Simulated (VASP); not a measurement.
# VO2 (P4_2/mnm) in VASP: a series of runs

Runs on VO2. Level: PBE. Tasks: relaxation of shape and atoms at fixed volume.

Program: VASP 6.6.1. These are calculated values, not measurements. Logs are shortened: lines on timing, memory, paths and dates and some standing lists are left out, and cuts for length are marked.

### 1 The cell of the first run

Symmetry: P4_2/mnm, No. 136, tetragonal system. Conventional cell: a = 4.645 Å, b = 4.645 Å, c = 2.793 Å, α = 90.00°, β = 90.00°, γ = 90.00°. Within 2.6 Å of V (site symmetry mmm) lie 6 O at 1.92 to 1.96 Å. O (site symmetry m2m) has 3 V at 1.92 to 1.96 Å and 11 O at 2.65 to 2.79 Å within 2.8 Å.

### 2 Relaxation of shape and atoms at fixed volume, PBE (10.05 Å³/atom)

File INCAR:

```
ALGO = Normal
EDIFF = 1E-7
EDIFFG = -0.01
ENCUT = 600
GGA = PE
GGA_COMPAT = F
IBRION = 2
ISIF = 4
ISMEAR = 0
LASPH = T
LCHARG = F
LREAL = F
LWAVE = F
NELM = 120
NELMIN = 4
NSW = 60
PREC = Accurate
SIGMA = 0.05
```

File KPOINTS:

```
k-points
0
Gamma
  6 6 10
```

File POSCAR:

```
VO2
1.0
    4.6452818417      0.0000000000      0.0000000000
    0.0000000000      4.6452818417      0.0000000000
    0.0000000000      0.0000000000      2.7933221787
V O
2 4
Direct
    0.0000000000      0.0000000000      0.0000000000
    0.5000000000      0.5000000000      0.5000000000
    0.2985480401      0.2985480401      0.0000000000
    0.2014519599      0.7985480401      0.5000000000
    0.7014519599      0.7014519599      0.0000000000
    0.7985480401      0.2014519599      0.5000000000
```

Potentials or basis: VASP PAW PBE potentials, release 64 (V_sv, O).

Command:

```
$ cat potpaw_PBE.64/V_sv/POTCAR potpaw_PBE.64/O/POTCAR > POTCAR
$ mpirun -np 1 vasp_std > vasp.out
```

OUTCAR:

```text
EDIFF = 1E-7
   EDIFFG = -0.01
   ENCUT = 600
   GGA = PE
   IBRION = 2
   ISIF = 4
   ISMEAR = 0
   LASPH = T
   LREAL = F
   NELM = 120
   NELMIN = 4
   NSW = 60
   PREC = Accurate

 ion  position               nearest neighbor table
   1  0.000  0.000  0.000-   4 1.92   6 1.92   4 1.92   6 1.92   5 1.96   3 1.96
   2  0.500  0.500  0.500-   3 1.92   5 1.92   3 1.92   5 1.92   4 1.96   6 1.96
   3  0.299  0.299  0.000-   2 1.92   2 1.92   1 1.96
   4  0.201  0.799  0.500-   1 1.92   1 1.92   2 1.96
   5  0.701  0.701  0.000-   2 1.92   2 1.92   1 1.96
   6  0.799  0.201  0.500-   1 1.92   1 1.92   2 1.96

  LATTYP: Found a simple tetragonal cell.
 ALAT       =     4.6452818417
 C/A-ratio  =     0.6013245857

  Lattice vectors:

 A1 = (   4.6452818417,   0.0000000000,   0.0000000000)
 A2 = (   0.0000000000,   4.6452818417,   0.0000000000)
 A3 = (   0.0000000000,   0.0000000000,   2.7933221787)

Analysis of symmetry for initial positions (statically):
=====================================================================
 Subroutine PRICEL returns:
 Original cell was already a primitive cell.

 Routine SETGRP: Setting up the symmetry group for a
 simple tetragonal supercell.

 Subroutine GETGRP returns: Found 16 space group operations
 (whereof  8 operations were pure point group operations)
 out of a pool of 16 trial point group operations.

The static configuration has the point symmetry D_2h.
 The point group associated with its full space group is D_4h.

Analysis of symmetry for dynamics (positions and initial velocities):
=====================================================================
 Subroutine PRICEL returns:
 Original cell was already a primitive cell.

 Routine SETGRP: Setting up the symmetry group for a
 simple tetragonal supercell.

 Subroutine GETGRP returns: Found 16 space group operations
 (whereof  8 operations were pure point group operations)
 out of a pool of 16 trial point group operations.

The dynamic configuration has the point symmetry D_2h.
 The point group associated with its full space group is D_4h.

 Subroutine INISYM returns: Found 16 space group operations
 (whereof  8 operations are pure point group operations),
 and found     1 'primitive' translations

----------------------------------------------------------------------------------------

                                     Primitive cell

  volume of cell :      60.2761

  direct lattice vectors                    reciprocal lattice vectors
     4.645281842  0.000000000  0.000000000     0.215272191  0.000000000  0.000000000
     0.000000000  4.645281842  0.000000000     0.000000000  0.215272191  0.000000000
     0.000000000  0.000000000  2.793322179     0.000000000  0.000000000  0.357996656

  length of vectors
     4.645281842  4.645281842  2.793322179     0.215272191  0.215272191  0.357996656

  position of ions in fractional coordinates (direct lattice)
     0.000000000  0.000000000  0.000000000
     0.500000000  0.500000000  0.500000000
     0.298548040  0.298548040  0.000000000
     0.201451960  0.798548040  0.500000000
     0.701451960  0.701451960  0.000000000
     0.798548040  0.201451960  0.500000000

  ion indices of the primitive-cell ions
   primitive index   ion index
                 1           1
                 2           2
                 3           3
                 4           4
                 5           5
                 6           6

----------------------------------------------------------------------------------------

 KPOINTS: k-points

Automatic generation of k-mesh.
 Grid dimensions read from file:
 generate k-points for:    6    6   10

 Generating k-lattice:

  Cartesian coordinates                     Fractional coordinates (reciprocal lattice)
     0.035878699  0.000000000  0.000000000     0.166666667  0.000000000  0.000000000
     0.000000000  0.035878699  0.000000000     0.000000000  0.166666667  0.000000000
     0.000000000  0.000000000  0.035799666     0.000000000  0.000000000  0.100000000

  Length of vectors
     0.035878699  0.035878699  0.035799666

  Shift w.r.t. Gamma in fractional coordinates (k-lattice)
     0.000000000  0.000000000  0.000000000

 Subroutine IBZKPT returns following result:
 ===========================================

 Found     60 irreducible k-points:

 Following reciprocal coordinates:
            Coordinates               Weight
  0.000000  0.000000  0.000000      1.000000
  0.166667  0.000000  0.000000      4.000000
  0.333333  0.000000  0.000000      4.000000
  0.500000  0.000000  0.000000      2.000000
  0.166667  0.166667  0.000000      4.000000
  0.333333  0.166667  0.000000      8.000000
[... 16 lines left out ...]
  0.333333  0.000000  0.200000      8.000000
  0.500000  0.000000  0.200000      4.000000
 [... further k-points ...]
   k-points           NKPTS =     60   k-points in BZ     NKDIM =     60   number of bands    NBANDS=     30
   number of dos      NEDOS =    301   number of ions     NIONS =      6
   total plane-waves  NPLWV =  38400
   dimension x,y,z NGX =    40 NGY =   40 NGZ =   24
   dimension x,y,z NGXF=    80 NGYF=   80 NGZF=   48
   ions per type =               2   4
   NGX,Y,Z   is equivalent  to a cutoff of  14.32, 14.32, 14.28 a.u.
   NGXF,Y,Z  is equivalent  to a cutoff of  28.63, 28.63, 28.57 a.u.
 SYSTEM =  unknown system
   PREC   = accura    normal or accurate (medium, high low for compatibility)
   ISTART =      0    job   : 0-new  1-cont  2-samecut
   ICHARG =      2    charge: 1-file 2-atom 10-const
   ISPIN  =      1    spin polarized calculation?
   LNONCOLLINEAR =      F non collinear calculations
   LSORBIT =      F    spin-orbit coupling
   LASPH  =      T    aspherical Exc in radial PAW
   ENCUT  =  600.0 eV  44.10 Ry    6.64 a.u.   9.28  9.28  5.58*2*pi/ulx,y,z
   NELM   =    120;   NELMIN=  4; NELMDL= -5     # of ELM steps
   EDIFF  = 0.1E-06   stopping-criterion for ELM
   LREAL  =      F    real-space projection
   EDIFFG = -.1E-01   stopping-criterion for IOM
   NSW    =     60    number of steps for IOM
   IBRION =      2    ionic relax: 0-MD 1-quasi-New 2-CG
   NFREE  =      1    steps in history (QN), initial steepest desc. (CG)
   ISIF   =      4    stress and relaxation
   ISYM   =      2    0-nonsym 1-usesym 2-fastsym
   POTIM  = 0.5000    time-step for ionic-motion
   TEBEG  =    0.0;   TEEND  =   0.0 temperature during run
   PSTRESS=    0.0 pullay stress
   NELECT =      50.0000    total number of electrons
   NUPDOWN=      -1.0000    fix difference up-down
   EMIN   =  10.00;   EMAX   =-10.00  energy-range for DOS
   EFERMI =   0.00;   METHOD = LEGACY
   ISMEAR =     0;   SIGMA  =   0.05  broadening in eV -4-tet -1-fermi 0-gaus
   EFERMI_NEDOS =   21; number of points for ismear=-14 and -15
   IALGO  =     38    algorithm
   IMIX   =      4    mixing-type and parameters
     AMIX     =   0.40;   BMIX     =  1.00
     AMIX_MAG =   1.60;   BMIX_MAG =  1.00
  volume/ion in A,a.u.               =      10.05        67.79
  Fermi-wavevector in a.u.,A,eV,Ry     =   1.538213  2.906801 32.192729  2.366099
  Thomas-Fermi vector in A             =   2.644613
   LORBIT       =      0    0 simple, 1 ext, 2 COOP (PROOUT), +10 PAW based schemes
   GGA     = PE    functional components
   LHFCALC =     F    Hartree Fock is set to
   AEXX    =    0.0000 exact exchange contribution
   IVDW    =     0    specifies the selected vdW correction
   LEPSILON=     F    determine dielectric tensor
   LRPA    =     F    only Hartree local field effects (RPA)
 conjugate gradient relaxation of ions
 non-spin polarized calculation
 Gauss-broadening in eV      SIGMA  =   0.05
  energy-cutoff  :      600.00
  volume of cell :       60.28
 maximum number of plane-waves:      2039
 NGX is ok and might be reduce to    40
   NGX = 19   NGY = 19   NGZ = 11

--------------------------------------- Ionic step        1  -------------------------------------------

 number of electron      50.0000024 magnetization

 Free energy of the ion-electron system (eV)
  ---------------------------------------------------
  ext. energy  EPLUGINS =         0.00000000
  ---------------------------------------------------
  free energy    TOTEN  =       -51.78871338 eV

  energy without entropy =      -51.78001513  energy(sigma->0) =      -51.78436426

------------------------ aborting loop because EDIFF is reached ----------------------------------------

  FORCE on cell =-STRESS in cart. coord.  units (eV):
  Direction    XX          YY          ZZ          XY          YZ          ZX
  --------------------------------------------------------------------------------------
  -------------------------------------------------------------------------------------
  Total       -1.5017789     -1.5017789     -1.6054989      0.0000000      0.0000000      0.0000000
  in kB      -39.9182433    -39.9182433    -42.6751870      0.0000000      0.0000000      0.0000000
  external PRESSURE =     -40.8372245 kB  Pullay stress =       0.0000000 kB
[... 65 lines left out ...]
  energy  without entropy=      -51.7809148776  energy(sigma->0) =      -51.78517179

--------------------------------------- Ionic step        3  -------------------------------------------

 number of electron      50.0000025 magnetization

 Free energy of the ion-electron system (eV)
  ---------------------------------------------------
  ext. energy  EPLUGINS =         0.00000000
  ---------------------------------------------------
  free energy    TOTEN  =       -51.78945994 eV

  energy without entropy =      -51.78100353  energy(sigma->0) =      -51.78523174

 E-fermi :   6.1930     XC(G=0): -11.6593

 val. band max:        6.1910108178   @ k =   0.3333   0.3333   0.2000
 cond. band min:       6.1982258098   @ k =   0.3333   0.3333   0.3000
 fundamental gap:      0.0072149921
 Fermi energy:         6.1929997490

 k-point     1 :       0.0000    0.0000    0.0000
  band No.  band energies     occupation
      1     -59.5842      2.00000
      2     -59.5764      2.00000
      3     -33.4286      2.00000
      4     -33.4286      2.00000
      5     -33.3932      2.00000
      6     -33.3777      2.00000
[... 781 lines left out ...]
     29       7.3913      0.00000
     30       7.3913      0.00000

 [... further k-points ...]

------------------------ aborting loop because EDIFF is reached ----------------------------------------

  FORCE on cell =-STRESS in cart. coord.  units (eV):
  Direction    XX          YY          ZZ          XY          YZ          ZX
  --------------------------------------------------------------------------------------
  -------------------------------------------------------------------------------------
  Total       -1.4498521     -1.4498521     -1.3687092      0.0000000      0.0000000      0.0000000
  in kB      -38.5379941    -38.5379941    -36.3811650      0.0000000      0.0000000      0.0000000
  external PRESSURE =     -37.8190510 kB  Pullay stress =       0.0000000 kB
[... 21 lines left out ...]
  FREE ENERGIE OF THE ION-ELECTRON SYSTEM (eV)
  ---------------------------------------------------
  free  energy   TOTEN  =       -51.7894599445 eV

  energy  without entropy=      -51.7810035332  energy(sigma->0) =      -51.78523174

 reached required accuracy - stopping structural energy minimisation
```

Wall time 3.5 min (1 thread of Oxide Virtual Turin-like, shared host); peak memory 0.22 GiB.

Results:

| Item | Value |
| --- | --- |
| Free energy | -51.7895 eV |
| Energy gained by relaxing | 0.1 meV/atom |
| Ionic steps | 3 |
| Pressure after relaxing | -3.8 GPa |
| Band gap on the k mesh | zero (bands 25 and 26 overlap by 1.34 eV) |

Forces in eV/Å, atoms in the order of the input:
```
V    0.000  0.000  0.000
V    0.000  0.000  0.000
O    0.002  0.002  0.000
O   -0.002  0.002  0.000
O   -0.002 -0.002  0.000
O    0.002 -0.002  0.000
```

Stress tensor (GPa, compression positive):
```
-3.85  0.00  0.00
 0.00 -3.85  0.00
 0.00  0.00 -3.64
```

The path:
```csv
step,energy change (eV),largest force (eV/Å),pressure (GPa),volume (Å³)
1,0.0000,0.0762,-4.08,60.28
2,-0.0007,0.0185,-3.85,60.28
3,-0.0007,0.0023,-3.78,60.28
```

Final structure:
```
V O
1.0
     4.64691    0.00000    0.00000
     0.00000    4.64691    0.00000
     0.00000    0.00000    2.79136
V O
2 4
Direct
  0.00000 0.00000 0.00000
  0.50000 0.50000 0.50000
  0.29925 0.29925 0.00000
  0.20075 0.79925 0.50000
  0.70075 0.70075 0.00000
  0.79925 0.20075 0.50000
```

Levels at points of the mesh, in eV from the Fermi level:
```csv
k point,band 22,band 23,band 24,band 25,band 26,band 27,band 28,band 29
"(0.00, 0.00, 0.00)",-2.19,-2.16,-1.77,-0.67,-0.66,0.07,0.07,0.17
"(0.50, 0.00, 0.00)",-3.09,-2.43,-2.43,-0.06,-0.06,0.58,0.58,1.28
"(0.50, 0.50, 0.00)",-3.01,-2.74,-2.74,-0.72,-0.72,0.09,0.09,1.61
"(0.00, 0.00, 0.50)",-3.96,-3.31,-3.31,0.62,0.62,1.10,1.10,1.10
"(0.50, 0.00, 0.50)",-3.87,-2.72,-2.72,-0.50,-0.50,1.05,1.05,1.41
"(0.50, 0.50, 0.50)",-3.02,-2.48,-2.48,0.32,0.32,0.60,0.60,1.10
```

Caveat: the run has no spin polarisation; semilocal functionals often make such compounds metallic where correlation or magnetic order opens a gap, which also shifts bond lengths.

(Part 1 of 2 ends here.)
